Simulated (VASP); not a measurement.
# NbWS5 in VASP: a series of runs, part 2 of 2

VASP 6.6.1. Earlier steps stand in the parts before.

## 3. Single point, PBE

This run uses another cell than the first one, of 16.00 Å³/atom.

The input, INCAR:

```
PREC = Accurate
ENCUT = 500
EDIFF = 1E-6
ISMEAR = 0
SIGMA = 0.15
LREAL = False
LASPH = True
NELM = 120
ALGO = Normal
ISIF = 2
LWAVE = False
LCHARG = False
GGA = PE
NBANDS = 38
GGA_COMPAT = False
```

The input, KPOINTS:

```
Automatic mesh
0
Gamma
  3 3 2
```

The input, POSCAR:

```
NbWS5
1.0
    4.2767917357      0.0000000000      0.0000000000
    0.0000000000      4.2767917357      0.0000000000
    0.0000000000      0.0000000000      6.1238543803
Nb W S
1 1 5
Direct
    0.5000000000      0.5000000000      0.5000000000
    0.0000000000      0.0000000000      0.0000000000
    0.0000000000      0.0000000000      0.5000000000
    0.0000000000      0.5000000000      0.2203670449
    0.0000000000      0.5000000000      0.7796329551
    0.5000000000      0.0000000000      0.7796329551
    0.5000000000      0.0000000000      0.2203670449
```

Potentials or basis: VASP PAW PBE potentials, release 64 (Nb_sv, W_sv, S).

Started as:

```console
> cat potpaw_PBE.64/Nb_sv/POTCAR potpaw_PBE.64/W_sv/POTCAR potpaw_PBE.64/S/POTCAR > POTCAR
> mpirun -np 1 vasp_std > vasp.out
```

It took 61 s on 1 thread of Intel Xeon 8481C, shared host; peak memory 0.22 GiB.

It converged, with:

```yaml
Free_energy: -43.9536 eV
Pressure: -0.6 GPa
Largest_force: 0.031 eV/Å
Band_gap_on_the_k_mesh: zero (an odd number of electrons rules out a gap without spin polarisation)
```

Forces on the atoms (eV/Å):
```
Nb   0.000  0.000  0.000
W    0.000  0.000  0.000
S    0.000  0.000  0.000
S    0.000  0.000  0.031
S    0.000  0.000 -0.031
S    0.000  0.000 -0.031
S    0.000  0.000  0.031
```

Stress tensor (GPa, compression positive):
```
-0.70  0.00  0.00
 0.00 -0.70  0.00
 0.00  0.00 -0.25
```

Levels at points of the mesh, in eV from the Fermi level:
```tsv
k point	band 25	band 26	band 27	band 28	band 29	band 30	band 31	band 32	band 33	band 34
(0.00, 0.00, 0.00)	-1.25	-1.04	-0.39	-0.39	-0.28	0.02	0.13	0.42	1.52	2.74
(0.00, 0.00, 0.50)	-1.66	-1.66	-1.19	-1.19	-0.62	-0.52	0.16	1.70	1.70	1.76
```

Caveat: the k points lie up to 0.51 Å⁻¹ apart, too coarse for converged energies and pressures of a metal; spin-orbit coupling is left out, which moves the levels of the heavy elements; an odd number of electrons without spin polarisation forces a metal; a magnetic or distorted state may lie lower.

## 4. Single point, PBE

This run uses another cell than the first one, of 17.50 Å³/atom.

The input, INCAR:

```
PREC = Accurate
ENCUT = 500
EDIFF = 1E-6
ISMEAR = 0
SIGMA = 0.15
LREAL = F
LASPH = T
NELM = 120
ALGO = Normal
ISIF = 2
LWAVE = F
LCHARG = F
GGA = PE
NBANDS = 38
GGA_COMPAT = F
```

The input, KPOINTS:

```
regular mesh
0
Gamma
  3 3 2
```

The input, POSCAR:

```
NbWS5
1.0
    3.0538535589     -3.0583440898      0.0000000000
    3.0538535589      3.0583440898      0.0000000000
    0.0000000000      0.0000000000      6.5597460268
Nb W S
1 1 5
Direct
    0.0000000000      0.0000000000      0.5000000000
    0.5000000000      0.5000000000      0.5000000000
    0.0000000000      0.5000000000      0.7142062919
    0.5000000000      0.0000000000      0.2857937081
    0.0000000000      0.5000000000      0.2857937081
    0.5000000000      0.0000000000      0.7142062919
    0.0000000000      0.0000000000      0.0000000000
```

Started as:

```console
> cat potpaw_PBE.64/Nb_sv/POTCAR potpaw_PBE.64/W_sv/POTCAR potpaw_PBE.64/S/POTCAR > POTCAR
> mpirun -np 1 vasp_std > vasp.out
```

It took 31 s on 1 thread of Intel Xeon 8481C, shared host; peak memory 0.22 GiB.

The run converged. Its results:

```
Free energy            : -45.2180 eV
Pressure               : 0.0 GPa
Largest force          : 0.008 eV/Å
Band gap on the k mesh : zero (an odd number of electrons rules out a gap without spin polarisation)
```

Forces in eV/Å, atoms in the order of the input:
```
Nb   0.000  0.000  0.000
W    0.000  0.000  0.000
S    0.000  0.000 -0.008
S    0.000  0.000  0.008
S    0.000  0.000  0.008
S    0.000  0.000 -0.008
S    0.000  0.000  0.000
```

Stress tensor (GPa, compression positive):
```
 0.16  0.00  0.00
 0.00 -0.25  0.00
 0.00  0.00 -0.02
```

Levels at points of the mesh, in eV from the Fermi level:
```
           k point  band 26  band 27  band 28  band 29  band 30  band 31  band 32  band 33
(0.00, 0.00, 0.00)    -0.48    -0.40    -0.39    -0.02     0.05     0.25     1.52     3.29
(0.00, 0.00, 0.50)    -1.30    -1.28    -1.25    -1.04     0.54     1.28     1.53     3.70
```

Caveat: the k points lie up to 0.48 Å⁻¹ apart, too coarse for converged energies and pressures of a metal; spin-orbit coupling is left out, which moves the levels of the heavy elements; an odd number of electrons without spin polarisation forces a metal; a magnetic or distorted state may lie lower.

## 5. Single point, PBE

This run uses another cell than the first one, of 16.07 Å³/atom.

The input, INCAR:

```
ALGO = Normal ; EDIFF = 1E-6
ENCUT = 500 ; GGA = PE
GGA_COMPAT = F ; ISIF = 2
ISMEAR = 0 ; LASPH = T
LCHARG = F ; LREAL = F
LWAVE = F ; NBANDS = 38
NELM = 120 ; PREC = Accurate
SIGMA = 0.15
```

The input, KPOINTS:

```
k-points
0
Gamma
  3 3 2
```

The input, POSCAR:

```
NbWS5
1.0
    4.2847635034      0.0000000000      0.0000000000
    0.0000000000      4.2847635034      0.0000000000
    0.0000000000      0.0000000000      6.1260164347
Nb W S
1 1 5
Direct
    0.0000000000      0.0000000000      0.5000000000
    0.5000000000      0.5000000000      0.0000000000
    0.0000000000      0.5000000000      0.2626983640
    0.0000000000      0.5000000000      0.7373016360
    0.5000000000      0.0000000000      0.2626983640
    0.5000000000      0.0000000000      0.7373016360
    0.0000000000      0.0000000000      0.0000000000
```

Started as:

```console
> cat potpaw_PBE.64/Nb_sv/POTCAR potpaw_PBE.64/W_sv/POTCAR potpaw_PBE.64/S/POTCAR > POTCAR
> mpirun -np 1 vasp_std > vasp.out
```

Wall time 33 s (1 thread of Intel Xeon 8481C, shared host); peak memory 0.22 GiB.

Results (log left out):

- Free energy: -43.0462 eV
- Pressure: -0.2 GPa
- Largest force: 0.030 eV/Å
- Band gap on the k mesh: zero (an odd number of electrons rules out a gap without spin polarisation)

Forces on the atoms (eV/Å):
```
Nb   0.000  0.000  0.000
W    0.000  0.000  0.000
S    0.000  0.000 -0.030
S    0.000  0.000  0.030
S    0.000  0.000 -0.030
S    0.000  0.000  0.030
S    0.000  0.000  0.000
```

Stress tensor (GPa, compression positive):
```
 0.08  0.00  0.00
 0.00  0.08  0.00
 0.00  0.00 -0.83
```

Levels at points of the mesh, in eV from the Fermi level:
```tsv
k point	band 25	band 26	band 27	band 28	band 29	band 30	band 31	band 32
(0.00, 0.00, 0.00)	-1.21	-1.05	-0.39	-0.02	0.07	0.07	0.22	0.34
(0.00, 0.00, 0.50)	-1.56	-1.56	-1.27	-1.27	-1.06	-0.23	0.06	2.02
```

Caveat: the k points lie up to 0.51 Å⁻¹ apart, too coarse for converged energies and pressures of a metal; spin-orbit coupling is left out, which moves the levels of the heavy elements; an odd number of electrons without spin polarisation forces a metal; a magnetic or distorted state may lie lower.

## 6. Single point, PBE

This run uses another cell than the first one, of 16.20 Å³/atom.

The input, INCAR:

```
SYSTEM = NbWS5
PREC = Accurate
ENCUT = 500
EDIFF = 1E-6
ISMEAR = 0
SIGMA = 0.15
LREAL = .FALSE.
LASPH = .TRUE.
NELM = 120
ALGO = Normal
ISIF = 2
LWAVE = .FALSE.
LCHARG = .TRUE.
GGA = PE
LELF = .TRUE.
LVHAR = .TRUE.
NBANDS = 38
GGA_COMPAT = .FALSE.
```

The input, KPOINTS:

```
regular mesh
0
G
  3 3 2
  0 0 0
```

The input, POSCAR:

```
NbWS5
1.0
    4.2706018552      0.0000000000      0.0000000000
    0.0000000000      4.2706018552      0.0000000000
    0.0000000000      0.0000000000      6.2192003900
Nb W S
1 1 5
Direct
    0.0000000000      0.0000000000      0.5000000000
    0.0000000000      0.0000000000      0.0000000000
    0.5000000000      0.5000000000      0.0000000000
    0.5000000000      0.0000000000      0.2509878029
    0.0000000000      0.5000000000      0.2509878029
    0.5000000000      0.0000000000      0.7490121971
    0.0000000000      0.5000000000      0.7490121971
```

Potentials or basis: VASP PAW PBE potentials, release 64 (Nb_sv, W_sv, S).

Started as:

```console
> cat potpaw_PBE.64/Nb_sv/POTCAR potpaw_PBE.64/W_sv/POTCAR potpaw_PBE.64/S/POTCAR > POTCAR
> mpirun -np 1 vasp_std > vasp.out
```

Wall time 27 s (1 thread of Intel Xeon 8481C, shared host); peak memory 0.22 GiB.

It converged, with:

| Quantity | Value |
| --- | --- |
| Free energy | -41.0064 eV |
| Pressure | -0.4 GPa |
| Largest force | 0.017 eV/Å |
| Band gap on the k mesh | zero (an odd number of electrons rules out a gap without spin polarisation) |

Forces on the atoms (eV/Å):
```
Nb   0.000  0.000  0.000
W    0.000  0.000  0.000
S    0.000  0.000  0.000
S    0.000  0.000 -0.017
S    0.000  0.000 -0.017
S    0.000  0.000  0.017
S    0.000  0.000  0.017
```

Stress tensor (GPa, compression positive):
```
-0.22  0.00  0.00
 0.00 -0.22  0.00
 0.00  0.00 -0.71
```

Levels at points of the mesh, in eV from the Fermi level:
| k point | band 24 | band 25 | band 26 | band 27 | band 28 | band 29 | band 30 | band 31 | band 32 | band 33 |
| --- | --- | --- | --- | --- | --- | --- | --- | --- | --- | --- |
| (0.00, 0.00, 0.00) | -1.79 | -1.52 | -1.52 | -0.60 | -0.46 | -0.13 | -0.13 | -0.01 | 0.03 | 0.03 |
| (0.00, 0.00, 0.50) | -2.61 | -1.77 | -1.77 | -1.66 | -1.36 | -0.27 | 0.21 | 0.67 | 0.67 | 1.79 |

Caveat: the k points lie up to 0.51 Å⁻¹ apart, too coarse for converged energies and pressures of a metal; spin-orbit coupling is left out, which moves the levels of the heavy elements; an odd number of electrons without spin polarisation forces a metal; a magnetic or distorted state may lie lower.

## 7. Overview

| cell | gap on the mesh (eV) | pressure (GPa) | largest force (eV/Å) |
| --- | --- | --- | --- |
| a = 4.270, b = 4.270, c = 6.132 Å, 7 atoms, atomic positions A | none | -0.3 | 0.01 |
| a = 4.277, b = 4.277, c = 6.124 Å, 7 atoms, atomic positions B | none | -0.6 | 0.03 |
| a = 4.322, b = 4.322, c = 6.560 Å, angles 90.0, 90.0, 90.1°, 7 atoms, atomic positions C | none | 0.0 | 0.01 |
| a = 4.285, b = 4.285, c = 6.126 Å, 7 atoms, atomic positions D | none | -0.2 | 0.03 |
| a = 4.271, b = 4.271, c = 6.219 Å, 7 atoms, atomic positions E | none | -0.4 | 0.02 |

Alike in all rows: task single point; level PBE; potentials or basis VASP PAW PBE potentials, release 64 (Nb_sv, W_sv, S); no spin polarisation; k mesh 3 × 3 × 2; cutoff (eV) 500; smearing gaussian 0.15 eV.

Caveats: all runs use coarse meshes; spin-orbit coupling is left out, which moves the levels of the heavy elements; an odd number of electrons without spin polarisation forces a metal; a magnetic or distorted state may lie lower.

Total energies depend on the potentials used, so only differences within one code and one set of settings carry meaning.
